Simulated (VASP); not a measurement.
Set up this calculation in VASP 6.6.1, as the native input.

```yaml
Task: single point
Functional: r2SCAN
Potentials_or_basis: VASP PAW PBE potentials, release 64 (K_sv, Cl)
Cutoff: 550 eV
k_mesh: 6 × 6 × 6
Occupations: fermi-dirac, width 0.5 eV
Spin: no spin polarisation
Dipole_correction: no
Further_INCAR_settings: ALGO = Normal; EDIFF = 1e-06; NBANDS = 15
```

The system is KCl.

```
K Cl
1.0
     3.77081    0.00000    0.00000
     0.00000    3.77081    0.00000
     0.00000    0.00000    3.77081
K Cl
1 1
Direct
  0.00000 0.00000 0.00000
  0.50000 0.50000 0.50000
```

These files were run (other wordings do the same):

POSCAR

```
KCl
1.0
    3.7708086043      0.0000000000      0.0000000000
    0.0000000000      3.7708086043      0.0000000000
    0.0000000000      0.0000000000      3.7708086043
K Cl
1 1
Direct
    0.0000000000      0.0000000000      0.0000000000
    0.5000000000      0.5000000000      0.5000000000
```

INCAR.step1

```
PREC = Accurate ; ENCUT = 550
ISMEAR = -1 ; SIGMA = 0.5
LREAL = F ; LASPH = T
NELM = 120 ; NBANDS = 15
GGA = PE ; ALGO = Normal
EDIFF = 1E-5 ; LWAVE = T
LCHARG = F ; GGA_COMPAT = F
```

INCAR.step2

```
PREC = Accurate ; ENCUT = 550
EDIFF = 1E-6 ; ISMEAR = -1
SIGMA = 0.5 ; LREAL = F
LASPH = T ; NELM = 120
ALGO = Normal ; ISIF = 2
LWAVE = F ; LCHARG = T
METAGGA = R2SCAN ; LMIXTAU = T
LELF = T ; LVHAR = T
NBANDS = 15 ; ISTART = 1
GGA_COMPAT = F
```

KPOINTS

```
Automatic mesh
0
Gamma
  6 6 6
```

Potentials or basis: VASP PAW PBE potentials, release 64 (K_sv, Cl).

The run is started by

```sh
$ cat potpaw_PBE.64/K_sv/POTCAR potpaw_PBE.64/Cl/POTCAR > POTCAR
$ cp INCAR.step1 INCAR
$ mpirun -np 1 vasp_std > vasp.out
$ cp INCAR.step2 INCAR
$ mpirun -np 1 vasp_std > vasp.out
```

It gave:

The pressure is 0.0 GPa. The band gap on the k mesh is 5.81 eV (least direct gap 6.03 eV).

Caveat: so wide a smearing shifts energies and pressures; the PAW data sets were made with another functional, which shifts forces and pressure a little.

It took 59 s on 1 thread of AMD EPYC 7R13 Processor (Zen 3), on a shared host, peak memory 0.14 GiB.
